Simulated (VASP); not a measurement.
Set up this calculation in VASP 6.6.1, as the native input.

| Property | Result |
| --- | --- |
| Task | single point |
| Functional | PBE |
| Potentials or basis | VASP PAW PBE potentials, release 64 (Fe) |
| Cutoff | 520 eV |
| k mesh | 16 × 16 × 16 |
| Occupations | methfessel-paxton, width 1 eV |
| Spin | no spin polarisation |
| Dipole correction | no |
| Further INCAR settings | ALGO = Normal; EDIFF = 1e-06; NBANDS = 10 |

The structure of Fe lies in POSCAR:

```
Fe
1.0
   -1.3807996972      1.3807996972      1.3807996972
    1.3807996972     -1.3807996972      1.3807996972
    1.3807996972      1.3807996972     -1.3807996972
Fe
1
Direct
    0.0000000000      0.0000000000      0.0000000000
```

One way to write it, as run:

INCAR

```
PREC     = Accurate       # precision mode
ENCUT    = 520            # plane-wave cutoff, eV
EDIFF    = 1E-6           # SCF threshold, eV
ISMEAR   = 1              # smearing method
SIGMA    = 1.0            # smearing width, eV
LREAL    = F              # projectors in reciprocal space
LASPH    = T              # aspherical terms in the spheres
NELM     = 100            # most SCF steps
ALGO     = Normal         # electronic algorithm
ISIF     = 2              # what is computed and relaxed
LWAVE    = F              # write WAVECAR
LCHARG   = T              # write CHGCAR
GGA      = PE             # functional
LELF     = T              # ELF
LVHAR    = T            
NBANDS   = 10             # bands
```

KPOINTS

```
regular mesh
0
Gamma
  16 16 16
```

Potentials or basis: VASP PAW PBE potentials, release 64 (Fe).

Command:

```console
$ cat potpaw_PBE.64/Fe/POTCAR > POTCAR
$ mpirun -np 1 vasp_std > vasp.out
```

It gave:

- Pressure: 2.0 GPa
- Band gap on the k mesh: zero (band 4 reaches 7.74 eV, above the bottom of band 5 at 5.72 eV)

Caveat: the run has no spin polarisation.

It took 7.9 s on 1 thread of Intel(R) Xeon(R) Platinum 8559C (Emerald Rapids), with other jobs on the host, peak memory 0.13 GiB.
